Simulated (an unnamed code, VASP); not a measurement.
**Al2Ru: VASP beside the unnamed code**

```xyz
3
Lattice="-1.5139 1.5139 4.0852 1.5139 -1.5139 4.0852 1.5139 1.5139 -4.0852" Properties=species:S:1:pos:R:3 pbc="T T T"
Al    0.0000    0.0000    5.3849
Al    0.0000    0.0000    2.7855
Ru    0.0000    0.0000    0.0000
```

Change from the starting cell: strain -0.030 along x and y, -0.030 along z, atoms carried along.

Alike in both runs: task single point; functional PBEsol; k mesh 22 × 22 × 22; occupations gaussian, width 0.15 eV; no spin polarisation.

```csv
,VASP,unnamed code
version,VASP 6.6.1,unnamed code
potentials or method,"VASP PAW PBE potentials, release 64 (Al, Ru_pv)","scalar-relativistic, plane waves, PAW"
plane-wave cutoff (eV),520,420
valence electrons in the cell,20,22
```

|  | VASP | unnamed code | unnamed code less VASP |
| --- | --- | --- | --- |
| gap on the k mesh at the Fermi level (eV) | none | none | - |
| pressure (GPa) | 20.5 | 20.4 | -0.15 |
| traceless stress, the component that is largest in VASP (GPa) | 0.62 | 0.60 | -0.015 |
| rms of the force components (eV/Å) | 0.162 | 0.162 | -0.0007 |

VASP's potentials were made for PBE, not for PBEsol. Atom by atom the forces differ by 0.001 eV/Å (rms over components). A gap of «none» marks a metal or a gap that the smearing closes. VASP's potentials hold 20 valence electrons a cell and the unnamed code's 22, so a difference there can come from the potentials and not from the codes.

How long it took:

- unnamed code: 12 s of wall time on 2 threads of an Intel Xeon Platinum 8488C (Sapphire Rapids), started by `dft run input.yaml --threads 2 --pin off --max-ram 5120MiB --backend cpu --events-out ev --progress --plain --runs-dir out`.

Each time is that of a single run on a host shared with other jobs, which can slow it. A time includes anything else that the run computed. The unnamed code was a development build.
